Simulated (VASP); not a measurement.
## NaGa15As15 (a cell with a defect): single point with PBE

NaGa15As15 (a cell with a defect):

```
Ga Na As
1.0
    -5.66497    5.66497   -5.66497
     5.66497    5.66497    5.66497
     5.66497   -5.66497   -5.66497
Ga Na As
15 1 15
Cartesian
  0.0000 0.0000 0.0000
  5.6650 -2.8325 -2.8325
  5.6650 0.0000 0.0000
  5.6650 2.8325 2.8325
  2.8325 -2.8325 -5.6650
  2.8325 2.8325 0.0000
  2.8325 5.6650 2.8325
  0.0000 0.0000 -5.6650
  0.0000 2.8325 -2.8325
  0.0000 5.6650 0.0000
  5.6650 2.8325 -2.8325
  -2.8325 2.8325 -5.6650
  -2.8325 5.6650 -2.8325
  2.8325 2.8325 -5.6650
  2.8325 5.6650 -2.8325
  2.8325 0.0000 -2.8325
  4.2487 -4.2487 -4.2487
  4.2487 1.4162 1.4162
  4.2487 4.2487 4.2487
  1.4162 -1.4162 -4.2487
  1.4162 1.4162 -1.4162
  1.4162 4.2487 1.4162
  7.0812 1.4162 -1.4162
  -1.4162 1.4162 -4.2487
  -1.4162 4.2487 -1.4162
  4.2487 1.4162 -4.2487
  4.2487 4.2487 -1.4162
  -4.2487 4.2487 -4.2487
  1.4162 1.4162 -7.0812
  1.4162 4.2487 -4.2487
  1.4162 7.0812 -1.4162
```

```json
{
  "Program": "VASP 6.6.1",
  "Task": "single point",
  "Functional": "PBE",
  "Potentials or basis": "VASP PAW PBE potentials, release 64 (Ga_d, Na_pv, As)",
  "Cutoff": "400 eV",
  "k mesh": "1 × 1 × 1, shifted",
  "Occupations": "fermi-dirac, width 0.01 eV",
  "Spin": "no spin polarisation"
}
```

- Largest force: 1.921 eV/Å

Forces in eV/Å, atoms in the order of the input:
```
Ga   0.185  0.072 -0.068
Ga  -0.065  0.065  0.260
Ga  -0.065 -0.260 -0.065
Ga   0.185  0.068 -0.072
Ga  -0.072  0.068  0.185
Ga  -0.072 -0.185 -0.068
Ga  -0.101 -0.049  0.049
Ga   0.205 -0.193  0.205
Ga   0.205 -0.205  0.193
Ga  -0.068  0.072  0.185
Ga  -0.068 -0.185 -0.072
Ga   0.260  0.065 -0.065
Ga   0.049 -0.049 -0.101
Ga   0.193 -0.205  0.205
Ga   0.049  0.101  0.049
Na   1.109 -1.109  1.109
As  -0.237  0.138  0.124
As  -0.237 -0.124 -0.138
As   0.059  0.085 -0.085
As  -0.912 -0.837 -0.912
As  -0.912  0.912  0.837
As  -0.138  0.237  0.124
As  -0.138 -0.124 -0.237
As  -0.003  0.163 -0.163
As  -0.085  0.085  0.059
As   0.837  0.912 -0.912
As  -0.085 -0.059 -0.085
As   0.124  0.237 -0.138
As  -0.163  0.163 -0.003
As  -0.163  0.003 -0.163
As   0.124  0.138 -0.237
```

Levels at points of the mesh, in eV from the Fermi level:
| k point | band 136 | band 137 | band 138 | band 139 | band 140 | band 141 | band 142 | band 143 |
| --- | --- | --- | --- | --- | --- | --- | --- | --- |
| (0.25, 0.25, 0.25) | -0.28 | -0.01 | 0.00 | 0.00 | 1.49 | 1.49 | 1.97 | 2.06 |

It took 3.1 min on 1 thread of Intel(R) Xeon(R) Platinum 8375C CPU @ 2.90GHz (Ice Lake) (shared host), peak memory 0.58 GiB.

Caveat: the k points lie up to 0.78 Å⁻¹ apart; the cell carries a net charge on a neutralising background, which shifts energy and pressure; the cell is charged against a uniform background, so pressure and absolute levels hang on convention.
